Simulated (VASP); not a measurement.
Here is a VASP 6.6.1 calculation.

File POSCAR:

```
Si11SnO24
1.0
   -2.5104095144      4.3481568267      5.5092742089
    5.0208190287      0.0000000000      5.5092742089
    5.0208190287      8.6963136534      0.0000000000
Si O Sn
11 24 1
Direct
    0.4023504082      0.9108902388      0.0422683254
    0.9099779524      0.4307560681      0.2679726308
   -0.0029391979     -0.0040729630      0.2623136611
    0.5017024708      0.4935748831      0.0094912179
    0.0796542038      0.5680793806      0.4508671918
    0.5935475958      0.0625781977      0.2031305138
    0.3989425158      0.9613915147      0.5388840997
    0.9019136044      0.4320444592      0.7803491225
    0.0026720076      0.0041486171      0.7633113477
    0.1096066023      0.5708581691      0.9347402612
    0.6041334662      0.0663523185      0.7148580762
    0.0584764320      0.4833972777      0.3287686378
    0.5592742978      0.9584748732      0.0981177784
    0.0587298347      0.8052909875      0.3919535701
    0.5647900319      0.2969290635      0.1325332915
    0.1804034842      0.0149476181      0.1172899591
    0.6875978715      0.5434714851      0.3331272500
    0.2925806313      0.4535210854      0.4796981219
    0.8157082872      0.9689797535      0.2209201828
    0.4235476356      0.6756936240      0.0850520313
    0.9341885003      0.1933205539      0.3189054912
    0.4351761964      0.0235552149      0.3620463104
    0.9542537598      0.5096918502      0.0910579575
    0.0741846766      0.4882672036      0.8158338325
    0.5574634574      1.0298494050      0.5796859026
    0.0818644009      0.8085850166      0.8823370181
    0.5876667198      0.2990661277      0.6829654271
    0.1733573229      0.0571807475      0.6139418796
    0.6890812732      0.5323561602      0.8710404979
    0.3309183205      0.4704354030      0.9534978644
    0.8278349802      0.9568128481      0.7258420900
    0.4279163227      0.7263509926      0.6053611823
    0.9272528312      0.1942045145      0.8309741470
    0.4442634890     -0.0057497255      0.8654324161
    0.9123457237      0.5210671166      0.6054715834
    0.5017199922      0.5054008098      0.5236129519
```

INCAR.step1

```
SYSTEM = Si11SnO24
PREC     = Accurate       ! precision mode
ENCUT    = 520            ! plane-wave cutoff, eV
EDIFF    = 1E-5           ! SCF threshold, eV
ISMEAR   = -1             ! smearing method
SIGMA    = 0.01           ! smearing width, eV
LREAL    = Auto         
LASPH    = .TRUE.         ! aspherical terms in the spheres
NELM     = 120            ! most SCF steps
ALGO     = Normal         ! electronic algorithm
ISIF     = 2              ! what is computed and relaxed
LWAVE    = .TRUE.         ! write WAVECAR
LCHARG   = .FALSE.        ! write CHGCAR
NBANDS   = 125            ! bands
GGA      = PE             ! functional
GGA_COMPAT= .FALSE.
```

File INCAR.step2:

```
SYSTEM = Si11SnO24
PREC     = Accurate       ! precision mode
ENCUT    = 520            ! plane-wave cutoff, eV
EDIFF    = 1E-6           ! SCF threshold, eV
ISMEAR   = -1             ! smearing method
SIGMA    = 0.01           ! smearing width, eV
LREAL    = Auto         
LASPH    = .TRUE.         ! aspherical terms in the spheres
NELM     = 120            ! most SCF steps
ALGO     = Normal         ! electronic algorithm
ISIF     = 2              ! what is computed and relaxed
LWAVE    = .FALSE.        ! write WAVECAR
LCHARG   = .FALSE.        ! write CHGCAR
GGA      = PE             ! functional
LHFCALC  = .TRUE.         ! exact exchange
HFSCREEN = 0.2079         ! screening, 1/A
PRECFOCK = Fast         
NBANDS   = 125            ! bands
ISTART   = 1            
GGA_COMPAT= .FALSE.
```

File KPOINTS:

```
Automatic mesh
0
Gamma
  1 1 1
  0.25 0.25 0.25
```

Potentials or basis: VASP PAW PBE potentials, release 64 (Si, O, Sn_d).

The run is started by

```sh
$ cat potpaw_PBE.64/Si/POTCAR potpaw_PBE.64/O/POTCAR potpaw_PBE.64/Sn_d/POTCAR > POTCAR
$ cp INCAR.step1 INCAR
$ mpirun -np 1 vasp_std > vasp.out
$ cp INCAR.step2 INCAR
$ mpirun -np 1 vasp_std > vasp.out
```

Q: Estimate the pressure.

A: -4.4 GPa.

Q: Predict the band gap on the k mesh.

A: 6.38 eV.

Q: Estimate the largest force.

A: 0.564 eV/Å.

Stress tensor (GPa, compression positive):
```
-3.86 -0.79 -0.39
-0.79 -4.98  0.02
-0.39  0.02 -4.32
```

Caveat: the k points lie up to 0.92 Å⁻¹ apart; the PAW data sets were made with another functional, which shifts forces and pressure a little; spin-orbit coupling is left out, which moves the levels of the heavy elements.

The HSE06 single point behind this (36 atoms in its input) took 20 min on one MPI rank of Intel Xeon Platinum 8259CL (Skylake/Cascade Lake). The host was shared with other jobs, which can slow a run.
